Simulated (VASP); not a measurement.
# Al2Ru (C2/m) in VASP: single point with PBEsol

Aim: the single point of Al2Ru with PBEsol.

Program: VASP 6.6.1. These are calculated values, not measurements. Logs are shortened: lines on timing, memory, paths and dates and some standing lists are left out, and cuts for length are marked.

### 1 The cell of the first run

Symmetry: C2/m, No. 12, monoclinic system. The conventional cell has a = 8.619 Å, b = 3.038 Å, c = 2.978 Å, α = 90.00°, β = 107.81°, γ = 90.00°. Within 3.2 Å of Al (site symmetry m) lie 5 Ru at 2.46 to 2.77 Å and 9 Al at 2.57 to 3.04 Å. Within 3.2 Å of Ru (site symmetry 2/m) lie 10 Al at 2.46 to 2.77 Å and 4 Ru at 2.98 to 3.04 Å.

### 2 Single point, PBEsol (strained and its atoms moved)

INCAR

```
SYSTEM = Al2Ru
PREC = Accurate ; ENCUT = 520
EDIFF = 1E-6 ; ISMEAR = 0
SIGMA = 0.1 ; LREAL = .FALSE.
LASPH = .TRUE. ; NELM = 100
ALGO = Normal ; ISIF = 2
LWAVE = .FALSE. ; LCHARG = .TRUE.
GGA = PS ; LELF = .TRUE.
LVHAR = .TRUE. ; NBANDS = 17
```

KPOINTS

```
Automatic mesh
0
G
  18 18 18
  0 0 0
```

POSCAR

```
Al2Ru
1.0
   -1.4040812800      1.5190080302      4.0744975039
    1.5729535036     -1.5190080302      4.1369143687
    1.4040812800      1.5190080302     -4.0744975039
Al Ru
2 1
Direct
    0.6620781682      0.6709134803      0.0088353121
    0.3379218318      0.3290865197     -0.0088353121
    0.0000000000      0.0000000000      0.0000000000
```

Potentials or basis: VASP PAW PBE potentials, release 64 (Al, Ru_pv).

Launch:

```console
$ cat potpaw_PBE.64/Al/POTCAR potpaw_PBE.64/Ru_pv/POTCAR > POTCAR
$ mpirun -np 1 vasp_std > vasp.out
```

OUTCAR:

```text
SYSTEM = Al2Ru
   PREC = Accurate
   ENCUT = 520
   EDIFF = 1E-6
   ISMEAR = 0
   LREAL = .FALSE.
   LASPH = .TRUE.
   NELM = 100
   ISIF = 2
   GGA = PS

 ion  position               nearest neighbor table
   1  0.662  0.671  0.009-   3 2.46   3 2.46   3 2.56   3 2.56   2 2.57   2 2.57   2 2.57   2 2.57
                             2 2.67   3 2.77
   2  0.338  0.329  0.991-   3 2.46   3 2.46   3 2.56   3 2.56   1 2.57   1 2.57   1 2.57   1 2.57
                             1 2.67   3 2.77
   3  0.000  0.000  0.000-   1 2.46   2 2.46   1 2.46   2 2.46   1 2.56   2 2.56   1 2.56   2 2.56
                             1 2.77   2 2.77

  LATTYP: Found a base centered monoclinic cell.
 ALAT       =     8.6192747143
 B/A-ratio  =     0.3524677146
 C/A-ratio  =     0.3454686305
 COS(beta)  =    -0.3059109252

  Lattice vectors:

 A1 = (   1.4040812800,   1.5190080302,  -4.0744975039)
 A2 = (   1.4040812800,  -1.5190080302,  -4.0744975039)
 A3 = (  -2.9770347836,   0.0000000000,  -0.0624168648)

Analysis of symmetry for initial positions (statically):
=====================================================================
 Subroutine PRICEL returns:
 Original cell was already a primitive cell.

 Routine SETGRP: Setting up the symmetry group for a
 base centered monoclinic supercell.

 Subroutine GETGRP returns: Found  4 space group operations
 (whereof  4 operations were pure point group operations)
 out of a pool of  4 trial point group operations.

The static configuration has the point symmetry C_2h.

Analysis of symmetry for dynamics (positions and initial velocities):
=====================================================================
 Subroutine PRICEL returns:
 Original cell was already a primitive cell.

 Routine SETGRP: Setting up the symmetry group for a
 base centered monoclinic supercell.

 Subroutine GETGRP returns: Found  4 space group operations
 (whereof  4 operations were pure point group operations)
 out of a pool of  4 trial point group operations.

The dynamic configuration has the point symmetry C_2h.

 Subroutine INISYM returns: Found  4 space group operations
 (whereof  4 operations are pure point group operations),
 and found     1 'primitive' translations

----------------------------------------------------------------------------------------

                                     Primitive cell

  volume of cell :      37.1171

  direct lattice vectors                    reciprocal lattice vectors
    -1.404081280  1.519008030  4.074497504    -0.002554392  0.329162184  0.121834269
     1.572953504 -1.519008030  4.136914369     0.333495214  0.000000000  0.114923223
     1.404081280  1.519008030 -4.074497504     0.336049606  0.329162184 -0.006911046

  length of vectors
     4.569503206  4.679276505  4.569503206     0.350995523  0.352741272  0.470451744

  position of ions in fractional coordinates (direct lattice)
     0.662078168  0.670913480  0.008835312
     0.337921832  0.329086520  0.991164688
     0.000000000  0.000000000  0.000000000

  ion indices of the primitive-cell ions
   primitive index   ion index
                 1           1
                 2           2
                 3           3

----------------------------------------------------------------------------------------

 KPOINTS: Automatic mesh

Automatic generation of k-mesh.
 Grid dimensions read from file:
 generate k-points for:   18   18   18

 Generating k-lattice:

  Cartesian coordinates                     Fractional coordinates (reciprocal lattice)
    -0.000141911  0.018286788  0.006768571     0.055555556 -0.000000000  0.000000000
     0.018527512  0.000000000  0.006384624    -0.000000000  0.055555556  0.000000000
     0.018669423  0.018286788 -0.000383947    -0.000000000  0.000000000  0.055555556

  Length of vectors
     0.019499751  0.019596737  0.026136208

  Shift w.r.t. Gamma in fractional coordinates (k-lattice)
     0.000000000  0.000000000  0.000000000

 Subroutine IBZKPT returns following result:
 ===========================================

 Found   1550 irreducible k-points:

 Following reciprocal coordinates:
            Coordinates               Weight
  0.000000  0.000000  0.000000      1.000000
  0.055556  0.000000  0.000000      4.000000
  0.111111  0.000000  0.000000      4.000000
  0.166667  0.000000  0.000000      4.000000
  0.222222  0.000000  0.000000      4.000000
  0.277778  0.000000  0.000000      4.000000
[... 16 lines left out ...]
 -0.333333  0.055556 -0.000000      4.000000
 -0.277778  0.055556 -0.000000      4.000000
 [... further k-points ...]
   k-points           NKPTS =   1550   k-points in BZ     NKDIM =   1550   number of bands    NBANDS=     17
   number of dos      NEDOS =    301   number of ions     NIONS =      3
   total plane-waves  NPLWV =  46656
   dimension x,y,z NGX =    36 NGY =   36 NGZ =   36
   dimension x,y,z NGXF=    72 NGYF=   72 NGZF=   72
   ions per type =               2   1
   NGX,Y,Z   is equivalent  to a cutoff of  13.10, 12.79, 13.10 a.u.
   NGXF,Y,Z  is equivalent  to a cutoff of  26.19, 25.58, 26.19 a.u.
 SYSTEM =  Al2Ru
   PREC   = accura    normal or accurate (medium, high low for compatibility)
   ISTART =      0    job   : 0-new  1-cont  2-samecut
   ICHARG =      2    charge: 1-file 2-atom 10-const
   ISPIN  =      1    spin polarized calculation?
   LNONCOLLINEAR =      F non collinear calculations
   LSORBIT =      F    spin-orbit coupling
   LASPH  =      T    aspherical Exc in radial PAW
   ENCUT  =  520.0 eV  38.22 Ry    6.18 a.u.   8.50  8.70  8.50*2*pi/ulx,y,z
   NELM   =    100;   NELMIN=  2; NELMDL= -5     # of ELM steps
   EDIFF  = 0.1E-05   stopping-criterion for ELM
   LREAL  =      F    real-space projection
   EDIFFG = 0.1E-04   stopping-criterion for IOM
   NSW    =      0    number of steps for IOM
   IBRION =     -1    ionic relax: 0-MD 1-quasi-New 2-CG
   NFREE  =      0    steps in history (QN), initial steepest desc. (CG)
   ISIF   =      2    stress and relaxation
   ISYM   =      2    0-nonsym 1-usesym 2-fastsym
   POTIM  = 0.5000    time-step for ionic-motion
   TEBEG  =    0.0;   TEEND  =   0.0 temperature during run
   PSTRESS=    0.0 pullay stress
   NELECT =      20.0000    total number of electrons
   NUPDOWN=      -1.0000    fix difference up-down
   EMIN   =  10.00;   EMAX   =-10.00  energy-range for DOS
   EFERMI =   0.00;   METHOD = LEGACY
   ISMEAR =     0;   SIGMA  =   0.10  broadening in eV -4-tet -1-fermi 0-gaus
   EFERMI_NEDOS =   21; number of points for ismear=-14 and -15
   IALGO  =     38    algorithm
   IMIX   =      4    mixing-type and parameters
     AMIX     =   0.40;   BMIX     =  1.00
     AMIX_MAG =   1.60;   BMIX_MAG =  1.00
  volume/ion in A,a.u.               =      12.37        83.49
  Fermi-wavevector in a.u.,A,eV,Ry     =   1.332171  2.517438 24.145983  1.774680
  Thomas-Fermi vector in A             =   2.461126
   LORBIT       =      0    0 simple, 1 ext, 2 COOP (PROOUT), +10 PAW based schemes
   GGA     = PS    functional components
   LHFCALC =     F    Hartree Fock is set to
   AEXX    =    0.0000 exact exchange contribution
   IVDW    =     0    specifies the selected vdW correction
   LEPSILON=     F    determine dielectric tensor
   LRPA    =     F    only Hartree local field effects (RPA)
 non-spin polarized calculation
 Gauss-broadening in eV      SIGMA  =   0.10
  energy-cutoff  :      520.00
  volume of cell :       37.12
 maximum number of plane-waves:      1015
 NGX is ok and might be reduce to    36
   NGX = 17   NGY = 17   NGZ = 17

 number of electron      20.0000001 magnetization

 Free energy of the ion-electron system (eV)
  ---------------------------------------------------
  ext. energy  EPLUGINS =         0.00000000
  ---------------------------------------------------
  free energy    TOTEN  =       -20.00714699 eV

  energy without entropy =      -20.00616005  energy(sigma->0) =      -20.00665352

 E-fermi :  11.9611     XC(G=0): -12.5137

 val. band max:       11.9442520184   @ k =   0.5000   0.5000   0.1667
 cond. band min:      11.9632637406   @ k =   0.2222   0.3333   0.1667
 fundamental gap:      0.0190117221
 Fermi energy:        11.9611038586

 k-point     1 :       0.0000    0.0000    0.0000
  band No.  band energies     occupation
      1     -30.6926      2.00000
      2     -30.6642      2.00000
      3     -30.6021      2.00000
      4       0.3073      2.00000
      5       5.9706      2.00000
      6       7.6315      2.00000
[... 9 lines left out ...]
     16      19.0323      0.00000
     17      20.5996      0.00000

 k-point     2 :       0.0556    0.0000    0.0000
  band No.  band energies     occupation
      1     -30.6982      2.00000
      2     -30.6636      2.00000
      3     -30.6017      2.00000
      4       0.3691      2.00000
      5       6.0042      2.00000
      6       7.6546      2.00000
[... 9 lines left out ...]
     16      19.3740      0.00000
     17      20.9727      0.00000

 k-point     3 :       0.1111    0.0000    0.0000
  band No.  band energies     occupation
      1     -30.7145      2.00000
      2     -30.6621      2.00000
      3     -30.6003      2.00000
      4       0.5532      2.00000
      5       6.0992      2.00000
      6       7.7178      2.00000
[... 9 lines left out ...]
     16      19.9517      0.00000
     17      21.8836      0.00000

 k-point     4 :       0.1667    0.0000    0.0000
  band No.  band energies     occupation
      1     -30.7392      2.00000
      2     -30.6598      2.00000
      3     -30.5981      2.00000
      4       0.8553      2.00000
      5       6.2356      2.00000
      6       7.7885      2.00000
[... 9 lines left out ...]
     16      20.6832      0.00000
     17      22.9708      0.00000

 k-point     5 :       0.2222    0.0000    0.0000
  band No.  band energies     occupation
      1     -30.7695      2.00000
      2     -30.6569      2.00000
      3     -30.5954      2.00000
      4       1.2683      2.00000
      5       6.3696      2.00000
      6       7.6883      2.00000
[... 9 lines left out ...]
     16      21.5328      0.00000
     17      23.2692      0.00000

 k-point     6 :       0.2778    0.0000    0.0000
  band No.  band energies     occupation
      1     -30.8016      2.00000
      2     -30.6538      2.00000
      3     -30.5925      2.00000
      4       1.7820      2.00000
      5       6.4099      2.00000
      6       7.4354      2.00000
[... 9 lines left out ...]
     16      22.3743      0.00000
     17      22.9652      0.00000

 k-point     7 :       0.3333    0.0000    0.0000
  band No.  band energies     occupation
      1     -30.8316      2.00000
      2     -30.6510      2.00000
      3     -30.5899      2.00000
      4       2.3820      2.00000
      5       6.2446      2.00000
      6       7.2711      2.00000
[... 9 lines left out ...]
     16      22.5474      0.00000
     17      23.0820      0.00000

 k-point     8 :       0.3889    0.0000    0.0000
  band No.  band energies     occupation
      1     -30.8559      2.00000
      2     -30.6486      2.00000
      3     -30.5877      2.00000
      4       3.0462      2.00000
      5       5.8715      2.00000
      6       7.1148      2.00000
[... 9 lines left out ...]
     16      22.2918      0.00000
     17      22.7599      0.00000
[... 203 lines left out ...]
      1     -30.8709      2.00000
      2     -30.6485      2.00000
      3     -30.5908      2.00000
      4       3.8281      2.00000
      5       5.3501      2.00000
      6       6.9443      2.00000
[... 9 lines left out ...]
     16      22.0711      0.00000
     17      22.8883      0.00000

 k-point    20 :       0.5000    0.0556    0.0000
  band No.  band energies     occupation
      1     -30.8764      2.00000
      2     -30.6480      2.00000
      3     -30.5903      2.00000
      4       4.2270      2.00000
      5       4.9658      2.00000
      6       6.9575      2.00000
[... 9 lines left out ...]
     16      22.2875      0.00000
     17      22.5722      0.00000

 k-point    21 :      -0.4444    0.0556   -0.0000
  band No.  band energies     occupation
      1     -30.8709      2.00000
      2     -30.6485      2.00000
      3     -30.5907      2.00000
      4       3.7242      2.00000
      5       5.3879      2.00000
      6       7.0963      2.00000
[... 9 lines left out ...]
     16      22.1828      0.00000
     17      22.8513      0.00000

 k-point    22 :      -0.3889    0.0556    0.0000
  band No.  band energies     occupation
      1     -30.8551      2.00000
      2     -30.6500      2.00000
      3     -30.5922      2.00000
      4       3.0344      2.00000
      5       5.9133      2.00000
      6       7.2854      2.00000
[... 9 lines left out ...]
     16      22.2832      0.00000
     17      22.4744      0.00000

 k-point    23 :      -0.3333    0.0556   -0.0000
  band No.  band energies     occupation
      1     -30.8308      2.00000
      2     -30.6523      2.00000
      3     -30.5944      2.00000
      4       2.3732      2.00000
      5       6.3359      2.00000
      6       7.3756      2.00000
[... 9 lines left out ...]
     16      21.8712      0.00000
     17      22.5991      0.00000

 k-point    24 :      -0.2778    0.0556   -0.0000
  band No.  band energies     occupation
      1     -30.8008      2.00000
      2     -30.6552      2.00000
      3     -30.5971      2.00000
      4       1.7812      2.00000
      5       6.5682      2.00000
      6       7.4449      2.00000
[... 9 lines left out ...]
     16      21.5196      0.00000
     17      22.9474      0.00000

 [... further k-points ...]

------------------------ aborting loop because EDIFF is reached ----------------------------------------

  FORCE on cell =-STRESS in cart. coord.  units (eV):
  Direction    XX          YY          ZZ          XY          YZ          ZX
  --------------------------------------------------------------------------------------
  -------------------------------------------------------------------------------------
  Total        6.1864359      5.0940639      4.4160896      0.0000000     -0.0000000     -2.1451154
  in kB      267.0401624    219.8874561    190.6224029      0.0000000     -0.0000000    -92.5948263
  external PRESSURE =     225.8500071 kB  Pullay stress =       0.0000000 kB

 VOLUME and BASIS-vectors are now :
 -----------------------------------------------------------------------------
  energy-cutoff  :      520.00
  volume of cell :       37.12
      direct lattice vectors                 reciprocal lattice vectors
    -1.404081280  1.519008030  4.074497504    -0.002554392  0.329162184  0.121834269
     1.572953504 -1.519008030  4.136914369     0.333495214  0.000000000  0.114923223
     1.404081280  1.519008030 -4.074497504     0.336049606  0.329162184 -0.006911046

 POSITION                                       TOTAL-FORCE (eV/Angst)
 -----------------------------------------------------------------------------------
      0.13811     -0.00000      5.43715        -0.390427     -0.000000     -0.297473
      1.43484      1.51901     -1.30023         0.390427      0.000000      0.297473
      0.00000      0.00000      0.00000         0.000000     -0.000000      0.000000
 -----------------------------------------------------------------------------------
    total drift:                               -0.000000      0.000000     -0.000000

  FREE ENERGIE OF THE ION-ELECTRON SYSTEM (eV)
  ---------------------------------------------------
  free  energy   TOTEN  =       -20.0071469894 eV

  energy  without entropy=      -20.0061600533  energy(sigma->0) =      -20.00665352
```

Run time: 39 min. Hardware: 1 thread of AMD EPYC 7R43 (Zen 3), shared host; peak memory 0.94 GiB.

Results:

```
Free energy            : -20.0071 eV
Pressure               : 22.6 GPa
Largest force          : 0.491 eV/Å
Band gap on the k mesh : zero (band 10 reaches 12.14 eV, above the bottom of band 11 at 11.94 eV)
```

Forces in eV/Å, atoms in the order of the input:
```
Al  -0.390  0.000 -0.297
Al   0.390  0.000  0.297
Ru   0.000  0.000  0.000
```

Caveat: the cell differs from its parent crystal (strained and its atoms moved); the PAW data sets were made with another functional, which shifts forces and pressure a little.
